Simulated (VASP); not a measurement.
# Cr (Im-3m) in VASP: a series of runs

Runs on Cr. Level: PBE. Tasks: single point.

Everything below comes from runs of VASP 6.6.1. Logs are shortened: lines on timing, memory, paths and dates and some standing lists are left out, and cuts for length are marked.

**1. The cell of the first run**

It takes space group Im-3m (No. 229, cubic). The conventional cell has a = 2.923 Å, b = 2.923 Å, c = 2.923 Å, α = 90.00°, β = 90.00°, γ = 90.00°. Cr (site symmetry m-3m) has 14 Cr at 2.53 to 2.92 Å within 3.3 Å.

**2. Single point, PBE, collinear spin, antiferromagnetic start (12.49 Å³/atom)**

Contents of INCAR:

```
ALGO = Normal
EDIFF = 1E-6
ENCUT = 500
GGA = PE
GGA_COMPAT = F
ISIF = 2
ISMEAR = 0
ISPIN = 2
LASPH = T
LCHARG = T
LELF = T
LMAXMIX = 4
LORBIT = 11
LREAL = F
LVHAR = T
LWAVE = F
MAGMOM = 1.13 -1.13
NBANDS = 23
NELM = 200
PREC = Accurate
SIGMA = 0.03
```

Contents of KPOINTS:

```
k-points
0
Gamma
  20 20 20
```

Contents of POSCAR:

```
Cr
1.0
    2.9230116826      0.0000000000      0.0000000000
    0.0000000000      2.9230116826      0.0000000000
    0.0000000000      0.0000000000      2.9230116826
Cr
2
Direct
    0.0000000000      0.0000000000      0.0000000000
    0.5000000000      0.5000000000      0.5000000000
```

Potentials or basis: VASP PAW PBE potentials, release 64 (Cr_pv).

Started as:

```sh
cat potpaw_PBE.64/Cr_pv/POTCAR > POTCAR
mpirun -np 1 vasp_std > vasp.out
```

OUTCAR:

```text
EDIFF = 1E-6
   ENCUT = 500
   GGA = PE
   ISIF = 2
   ISMEAR = 0
   ISPIN = 2
   LASPH = T
   LORBIT = 11
   LREAL = F
   NELM = 200
   PREC = Accurate

 ion  position               nearest neighbor table
   1  0.000  0.000  0.000-   2 2.53   2 2.53   2 2.53   2 2.53   2 2.53   2 2.53   2 2.53   2 2.53

   2  0.500  0.500  0.500-   1 2.53   1 2.53   1 2.53   1 2.53   1 2.53   1 2.53   1 2.53   1 2.53

  LATTYP: Found a simple cubic cell.
 ALAT       =     2.9230116826

  Lattice vectors:

 A1 = (   2.9230116826,   0.0000000000,   0.0000000000)
 A2 = (   0.0000000000,   2.9230116826,   0.0000000000)
 A3 = (   0.0000000000,   0.0000000000,   2.9230116826)

Analysis of symmetry for initial positions (statically):
=====================================================================
 Subroutine PRICEL returns following result:

  LATTYP: Found a body centered cubic cell.
 ALAT       =     2.9230116826

  Lattice vectors:

 A1 = (   1.4615058413,   1.4615058413,  -1.4615058413)
 A2 = (  -1.4615058413,   1.4615058413,   1.4615058413)
 A3 = (   1.4615058413,  -1.4615058413,   1.4615058413)

   2 primitive cells build up your supercell.

 Routine SETGRP: Setting up the symmetry group for a
 simple cubic supercell.

 Subroutine GETGRP returns: Found 48 space group operations
 (whereof 48 operations were pure point group operations)
 out of a pool of 48 trial point group operations.

The static configuration has the point symmetry O_h .

Analysis of symmetry for dynamics (positions and initial velocities):
=====================================================================
 Subroutine PRICEL returns following result:

  LATTYP: Found a body centered cubic cell.
 ALAT       =     2.9230116826

  Lattice vectors:

 A1 = (   1.4615058413,   1.4615058413,  -1.4615058413)
 A2 = (  -1.4615058413,   1.4615058413,   1.4615058413)
 A3 = (   1.4615058413,  -1.4615058413,   1.4615058413)

   2 primitive cells build up your supercell.

 Routine SETGRP: Setting up the symmetry group for a
 simple cubic supercell.

 Subroutine GETGRP returns: Found 48 space group operations
 (whereof 48 operations were pure point group operations)
 out of a pool of 48 trial point group operations.

The dynamic configuration has the point symmetry O_h .

Analysis of structural, dynamic, and magnetic symmetry:
=====================================================================
 Subroutine PRICEL returns following result:

  LATTYP: Found a body centered cubic cell.
 ALAT       =     2.9230116826

  Lattice vectors:

 A1 = (   1.4615058413,   1.4615058413,  -1.4615058413)
 A2 = (  -1.4615058413,   1.4615058413,   1.4615058413)
 A3 = (   1.4615058413,  -1.4615058413,   1.4615058413)

   2 primitive cells build up your supercell.

 Routine SETGRP: Setting up the symmetry group for a
 simple cubic supercell.

 Subroutine GETGRP returns: Found 48 space group operations
 (whereof 48 operations were pure point group operations)
 out of a pool of 48 trial point group operations.

The overall configuration has the point symmetry O_h .

 Subroutine INISYM returns: Found 48 space group operations
 (whereof 48 operations are pure point group operations),
 and found     2 'primitive' translations

----------------------------------------------------------------------------------------

                                     Primitive cell

  volume of cell :      12.4871

  direct lattice vectors                    reciprocal lattice vectors
     1.461505841  1.461505841 -1.461505841     0.342112899  0.342112899  0.000000000
    -1.461505841  1.461505841  1.461505841    -0.000000000  0.342112899  0.342112899
     1.461505841 -1.461505841  1.461505841     0.342112899  0.000000000  0.342112899

  length of vectors
     2.531402373  2.531402373  2.531402373     0.483820701  0.483820701  0.483820701

  position of ions in fractional coordinates (direct lattice)
     0.000000000  0.000000000  0.000000000

  ion indices of the primitive-cell ions
   primitive index   ion index
                 1           1

----------------------------------------------------------------------------------------

 KPOINTS: k-points

Automatic generation of k-mesh.
 Grid dimensions read from file:
 generate k-points for:   20   20   20

 Generating k-lattice:

  Cartesian coordinates                     Fractional coordinates (reciprocal lattice)
     0.017105645  0.000000000  0.000000000     0.050000000  0.000000000  0.000000000
     0.000000000  0.017105645  0.000000000     0.000000000  0.050000000  0.000000000
     0.000000000  0.000000000  0.017105645     0.000000000  0.000000000  0.050000000

  Length of vectors
     0.017105645  0.017105645  0.017105645

  Shift w.r.t. Gamma in fractional coordinates (k-lattice)
     0.000000000  0.000000000  0.000000000

 Subroutine IBZKPT returns following result:
 ===========================================

 Found    286 irreducible k-points:

 Following reciprocal coordinates:
            Coordinates               Weight
  0.000000  0.000000  0.000000      1.000000
  0.050000  0.000000  0.000000      6.000000
  0.100000  0.000000  0.000000      6.000000
  0.150000  0.000000  0.000000      6.000000
  0.200000  0.000000  0.000000      6.000000
  0.250000  0.000000  0.000000      6.000000
[... 16 lines left out ...]
  0.150000  0.100000  0.000000     24.000000
  0.200000  0.100000  0.000000     24.000000
 [... further k-points ...]
   k-points           NKPTS =    286   k-points in BZ     NKDIM =    286   number of bands    NBANDS=     23
   number of dos      NEDOS =    301   number of ions     NIONS =      2
   total plane-waves  NPLWV =  13824
   dimension x,y,z NGX =    24 NGY =   24 NGZ =   24
   dimension x,y,z NGXF=    48 NGYF=   48 NGZF=   48
   ions per type =               2
   NGX,Y,Z   is equivalent  to a cutoff of  13.65, 13.65, 13.65 a.u.
   NGXF,Y,Z  is equivalent  to a cutoff of  27.30, 27.30, 27.30 a.u.
 SYSTEM =  unknown system
   PREC   = accura    normal or accurate (medium, high low for compatibility)
   ISTART =      0    job   : 0-new  1-cont  2-samecut
   ICHARG =      2    charge: 1-file 2-atom 10-const
   ISPIN  =      2    spin polarized calculation?
   LNONCOLLINEAR =      F non collinear calculations
   LSORBIT =      F    spin-orbit coupling
   LASPH  =      T    aspherical Exc in radial PAW
   ENCUT  =  500.0 eV  36.75 Ry    6.06 a.u.   5.33  5.33  5.33*2*pi/ulx,y,z
   NELM   =    200;   NELMIN=  2; NELMDL= -5     # of ELM steps
   EDIFF  = 0.1E-05   stopping-criterion for ELM
   LREAL  =      F    real-space projection
   EDIFFG = 0.1E-04   stopping-criterion for IOM
   NSW    =      0    number of steps for IOM
   IBRION =     -1    ionic relax: 0-MD 1-quasi-New 2-CG
   NFREE  =      0    steps in history (QN), initial steepest desc. (CG)
   ISIF   =      2    stress and relaxation
   ISYM   =      2    0-nonsym 1-usesym 2-fastsym
   POTIM  = 0.5000    time-step for ionic-motion
   TEBEG  =    0.0;   TEEND  =   0.0 temperature during run
   PSTRESS=    0.0 pullay stress
   NELECT =      24.0000    total number of electrons
   NUPDOWN=      -1.0000    fix difference up-down
   EMIN   =  10.00;   EMAX   =-10.00  energy-range for DOS
   EFERMI =   0.00;   METHOD = LEGACY
   ISMEAR =     0;   SIGMA  =   0.03  broadening in eV -4-tet -1-fermi 0-gaus
   EFERMI_NEDOS =   21; number of points for ismear=-14 and -15
   IALGO  =     38    algorithm
   IMIX   =      4    mixing-type and parameters
     AMIX     =   0.40;   BMIX     =  1.00
     AMIX_MAG =   1.60;   BMIX_MAG =  1.00
  volume/ion in A,a.u.               =      12.49        84.27
  Fermi-wavevector in a.u.,A,eV,Ry     =   1.615529  3.052907 35.510297  2.609933
  Thomas-Fermi vector in A             =   2.710262
   LORBIT       =     11    0 simple, 1 ext, 2 COOP (PROOUT), +10 PAW based schemes
   GGA     = PE    functional components
   LHFCALC =     F    Hartree Fock is set to
   AEXX    =    0.0000 exact exchange contribution
   IVDW    =     0    specifies the selected vdW correction
   LEPSILON=     F    determine dielectric tensor
   LRPA    =     F    only Hartree local field effects (RPA)
 spin polarized calculation
 Gauss-broadening in eV      SIGMA  =   0.03
  energy-cutoff  :      500.00
  volume of cell :       24.97
 maximum number of plane-waves:       655
 NGX is ok and might be reduce to    24

 number of electron      24.0000013 magnetization       0.0000000

 number of electron      24.0000013 magnetization      -0.0000000

 Free energy of the ion-electron system (eV)
  ---------------------------------------------------
  ext. energy  EPLUGINS =         0.00000000
  ---------------------------------------------------
  free energy    TOTEN  =       -19.02068096 eV

  energy without entropy =      -19.02050371  energy(sigma->0) =      -19.02059234

 E-fermi :   9.9050     XC(G=0): -13.1933

 val. band max:        9.8941164628   @ k =   0.4500   0.1000   0.1000
 cond. band min:       9.9151920972   @ k =   0.5000   0.0000   0.0000
 fundamental gap:      0.0210756343
 Fermi energy:         9.9049945361

 spin component 1

 k-point     1 :       0.0000    0.0000    0.0000
  band No.  band energies     occupation
      1     -33.7615      1.00000
      2     -33.7615      1.00000
      3     -33.7615      1.00000
      4     -32.1642      1.00000
      5     -32.1642      1.00000
      6     -32.1642      1.00000
[... 15 lines left out ...]
     22      19.8580      0.00000
     23      26.3136      0.00000

 k-point     2 :       0.0500    0.0000    0.0000
  band No.  band energies     occupation
      1     -33.7636      1.00000
      2     -33.7603      1.00000
      3     -33.7603      1.00000
      4     -32.1685      1.00000
      5     -32.1650      1.00000
      6     -32.1650      1.00000
[... 15 lines left out ...]
     22      19.9785      0.00000
     23      26.3174      0.00000
[... 544 lines left out ...]
     22      21.2329      0.00000
     23      26.6870      0.00000

 k-point    24 :       0.2000    0.1000    0.0000
  band No.  band energies     occupation
      1     -33.7963      1.00000
      2     -33.7517      1.00000
      3     -33.7420      1.00000
      4     -32.2309      1.00000
      5     -32.1805      1.00000
      6     -32.1767      1.00000
[... 15 lines left out ...]
     22      21.8731      0.00000
     23      26.7432      0.00000

 [... further k-points ...]

 spin component 2

 k-point     1 :       0.0000    0.0000    0.0000
  band No.  band energies     occupation
      1     -33.7615      1.00000
      2     -33.7615      1.00000
      3     -33.7615      1.00000
      4     -32.1642      1.00000
      5     -32.1642      1.00000
      6     -32.1642      1.00000
[... 15 lines left out ...]
     22      19.8580      0.00000
     23      26.3135      0.00000

 k-point     2 :       0.0500    0.0000    0.0000
  band No.  band energies     occupation
      1     -33.7636      1.00000
      2     -33.7603      1.00000
      3     -33.7603      1.00000
      4     -32.1685      1.00000
      5     -32.1650      1.00000
      6     -32.1650      1.00000
[... 15 lines left out ...]
     22      19.9785      0.00000
     23      26.3174      0.00000
[... 544 lines left out ...]
     22      21.2329      0.00000
     23      26.6870      0.00000

 k-point    24 :       0.2000    0.1000    0.0000
  band No.  band energies     occupation
      1     -33.7963      1.00000
      2     -33.7517      1.00000
      3     -33.7420      1.00000
      4     -32.2309      1.00000
      5     -32.1805      1.00000
      6     -32.1767      1.00000
[... 15 lines left out ...]
     22      21.8731      0.00000
     23      26.7432      0.00000

 [... further k-points ...]

------------------------ aborting loop because EDIFF is reached ----------------------------------------

  FORCE on cell =-STRESS in cart. coord.  units (eV):
  Direction    XX          YY          ZZ          XY          YZ          ZX
  --------------------------------------------------------------------------------------
  -------------------------------------------------------------------------------------
  Total       -1.3812526     -1.3812526     -1.3812526     -0.0000000      0.0000000     -0.0000000
  in kB      -88.6118955    -88.6118955    -88.6118955     -0.0000000      0.0000000     -0.0000000
  external PRESSURE =     -88.6118955 kB  Pullay stress =       0.0000000 kB

 VOLUME and BASIS-vectors are now :
 -----------------------------------------------------------------------------
  energy-cutoff  :      500.00
  volume of cell :       24.97
      direct lattice vectors                 reciprocal lattice vectors
     2.923011683  0.000000000  0.000000000     0.342112899  0.000000000  0.000000000
     0.000000000  2.923011683  0.000000000     0.000000000  0.342112899  0.000000000
     0.000000000  0.000000000  2.923011683     0.000000000  0.000000000  0.342112899

 POSITION                                       TOTAL-FORCE (eV/Angst)
 -----------------------------------------------------------------------------------
      0.00000      0.00000      0.00000        -0.000000     -0.000000     -0.000000
      1.46151      1.46151      1.46151         0.000000      0.000000      0.000000
 -----------------------------------------------------------------------------------
    total drift:                                0.000000      0.000000     -0.000000

  FREE ENERGIE OF THE ION-ELECTRON SYSTEM (eV)
  ---------------------------------------------------
  free  energy   TOTEN  =       -19.0206809617 eV

  energy  without entropy=      -19.0205037084  energy(sigma->0) =      -19.02059234

 total charge

# of ion       s       p       d       tot
------------------------------------------
    1        0.412   6.356   4.137  10.905
    2        0.412   6.356   4.137  10.905
--------------------------------------------------
tot          0.824  12.712   8.274  21.810

 magnetization (x)

# of ion       s       p       d       tot
------------------------------------------
    1        0.020   0.013   1.484   1.517
    2       -0.020  -0.013  -1.484  -1.517
--------------------------------------------------
tot          0.000   0.000   0.000   0.000
```

It took 4.6 min on 1 thread of Oxide Virtual Turin-like, shared host; peak memory 0.28 GiB.

Results:

| Item | Value |
| --- | --- |
| Free energy | -19.0207 eV |
| Pressure | -8.9 GPa |
| Band gap on the k mesh | zero (filled and empty bands overlap) |
| Net moment | 0.00 μB per cell |
| Site moments | Cr +1.52, -1.52 μB |
| Valence electrons inside the program's atomic spheres | Cr 10.90 |

Caveat: the cell stands under tension; the antiferromagnetic order is the one typed at the start, and another may lie lower.

**3. Single point, PBE, collinear spin, antiferromagnetic start (12.84 Å³/atom)**

This run uses another cell than the first one, of 12.84 Å³/atom.

Contents of INCAR:

```
SYSTEM = Cr
ALGO     = Normal         ! electronic algorithm
EDIFF    = 1E-6           ! SCF threshold, eV
ENCUT    = 500            ! plane-wave cutoff, eV
GGA      = PE             ! functional
GGA_COMPAT= .False.      
ISIF     = 2              ! what is computed and relaxed
ISMEAR   = 0              ! smearing method
ISPIN    = 2              ! spin polarisation
LASPH    = .True.         ! aspherical terms in the spheres
LCHARG   = .True.         ! write CHGCAR
LELF     = .True.         ! ELF
LMAXMIX  = 4              ! l up to which the mixer works
LORBIT   = 11             ! projections on sites
LREAL    = .False.        ! projectors in reciprocal space
LVHAR    = .True.       
LWAVE    = .False.        ! write WAVECAR
MAGMOM   = 1.13 -1.13     ! initial moments
NBANDS   = 23             ! bands
NELM     = 200            ! most SCF steps
PREC     = Accurate       ! precision mode
SIGMA    = 0.03           ! smearing width, eV
```

Contents of KPOINTS:

```
k-points
0
Gamma
  20 20 20
  0 0 0
```

Contents of POSCAR:

```
Cr
1.0
    2.9503311323      0.0000000000      0.0000000000
    0.0000000000      2.9503311323      0.0000000000
    0.0000000000      0.0000000000      2.9503311323
Cr
2
Direct
    0.0000000000      0.0000000000      0.0000000000
    0.5000000000      0.5000000000      0.5000000000
```

Potentials or basis: VASP PAW PBE potentials, release 64 (Cr_pv).

Started as:

```sh
cat potpaw_PBE.64/Cr_pv/POTCAR > POTCAR
mpirun -np 1 vasp_std > vasp.out
```

Wall time 4.4 min (1 thread of Oxide Virtual Turin-like, shared host); peak memory 0.29 GiB.

The run converged. Its results:

```
Free energy                                           : -18.9756 eV
Pressure                                              : -11.9 GPa
Band gap on the k mesh                                : zero (filled and empty bands overlap)
Net moment                                            : 0.00 μB per cell
Site moments                                          : Cr +1.69, -1.69 μB
Valence electrons inside the program's atomic spheres : Cr 10.86
```

Levels at points of the mesh, in eV from the Fermi level:
Spin up:
```csv
k point,band 9,band 10,band 11,band 12,band 13,band 14,band 15,band 16
"(0.00, 0.00, 0.00)",-3.71,-0.88,-0.88,-0.88,1.22,1.22,2.52,2.52
"(0.50, 0.00, 0.00)",-2.01,-0.98,-0.98,-0.80,-0.10,0.54,0.54,1.61
"(0.50, 0.50, 0.00)",-2.14,-2.14,0.72,0.86,0.86,0.94,1.39,2.15
"(0.50, 0.50, 0.50)",-2.53,-1.49,-1.49,-1.49,0.77,0.77,2.21,2.21
```
Spin down:
```tsv
k point	band 8	band 9	band 10	band 11	band 12	band 13	band 14	band 15	band 16	band 17
(0.00, 0.00, 0.00)	-3.71	-3.71	-0.88	-0.88	-0.88	1.22	1.22	2.52	2.52	2.52
(0.50, 0.00, 0.00)	-3.56	-2.01	-0.98	-0.98	-0.80	-0.10	0.54	0.54	1.61	1.68
(0.50, 0.50, 0.00)	-3.85	-2.14	-2.14	0.72	0.86	0.86	0.94	1.39	2.15	2.76
(0.50, 0.50, 0.50)	-2.53	-2.53	-1.49	-1.49	-1.49	0.77	0.77	2.21	2.21	6.16
```

Caveat: the cell stands under tension; an empty level that is flat over the whole mesh can mark a ghost state of the potentials, or a narrow d or f band; the antiferromagnetic order is the one typed at the start, and another may lie lower.

The gap in the log of VASP goes by the Fermi energy; the results here count the filled bands.